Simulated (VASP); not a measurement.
A run of VASP 6.6.1:

The input INCAR:

```
SYSTEM = Ca3Cl2
PREC = Accurate ; ENCUT = 520
EDIFF = 1E-7 ; ISMEAR = 0
SIGMA = 0.1 ; LREAL = .False.
LASPH = .True. ; NELM = 60
ALGO = Normal ; ISIF = 2
LWAVE = .False. ; LCHARG = .False.
GGA = PE ; NBANDS = 30
```

The input KPOINTS:

```
regular mesh
0
Gamma
  4 4 4
  0 0 0
```

File POSCAR:

```
Ca3Cl2
1.0
    5.6984000245      0.0000000000      0.0000000000
    0.0000000000      3.9500776727      3.9438982731
    0.0000000000     -3.9500776727      3.9438982731
Ca Cl
3 2
Direct
    0.0000000000      0.5630469350      0.5630469350
    0.5000000000      0.5629562058      0.0629986344
    0.5000000000      0.0629986344      0.5629562058
    0.0000000000      0.5630510434      0.0630710048
    0.0000000000      0.0630710048      0.5630510434
```

Potentials or basis: VASP PAW PBE potentials, release 64 (Ca_sv, Cl).

Launch:

```bash
$ cat potpaw_PBE.64/Ca_sv/POTCAR potpaw_PBE.64/Cl/POTCAR > POTCAR
$ mpirun -np 1 vasp_std > vasp.out
```

Hardware: 1 thread of Intel(R) Xeon(R) 6975P-C (Granite Rapids), with other jobs on the host.

Task: How long does it take, and how much memory?

Result: Run time: 57 s on 1 thread of Intel(R) Xeon(R) 6975P-C (Granite Rapids), with other jobs on the host, peak memory 0.29 GiB. Counts: scf iterations 15, k points 21.
